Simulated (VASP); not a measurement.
Set up this calculation in VASP 6.6.1, as the native input.

```yaml
Task: single point
Functional: PBE
Potentials_or_basis: VASP PAW PBE potentials, release 64 (Hg, Os)
Cutoff: 520 eV
k_mesh: 24 × 24 × 12
Occupations: gaussian, width 0.1 eV
Spin: no spin polarisation
Dipole_correction: no
Further_INCAR_settings: ALGO = Fast; EDIFF = 1e-06; NBANDS = 17
```

The structure of HgOs lies in POSCAR:

```
HgOs
1.0
    2.8796962296      0.0000000000      0.0000000000
   -1.4398481148      2.4938900900      0.0000000000
    0.0000000000      0.0000000000      4.7820236845
Hg Os
1 1
Direct
    0.6666666667      0.3333333333      0.0000000000
    0.0000000000      0.0000000000      0.5000000000
```

These files were run (other wordings do the same):

INCAR

```
  ALGO = Fast
  EDIFF = 1E-6
  ENCUT = 520
  GGA = PE
  ISIF = 2
  ISMEAR = 0
  LASPH = True
  LCHARG = False
  LREAL = False
  LWAVE = False
  NBANDS = 17
  NELM = 60
  PREC = Accurate
  SIGMA = 0.1
```

KPOINTS

```
k-points
0
Gamma
  24 24 12
```

Potentials or basis: VASP PAW PBE potentials, release 64 (Hg, Os).

The run is started by

```bash
$ cat potpaw_PBE.64/Hg/POTCAR potpaw_PBE.64/Os/POTCAR > POTCAR
$ mpirun -np 1 vasp_std > vasp.out
```

It gave:

```yaml
Pressure: 1.0 GPa
Band_gap_on_the_k_mesh: zero (bands 10 and 11 overlap by 0.59 eV)
```

Caveat: spin-orbit coupling is left out, which moves the levels of the heavy elements.

Run time: 2.7 min on 1 thread of Intel(R) Xeon(R) 6975P-C (Granite Rapids), with other jobs on the host, peak memory 0.38 GiB.
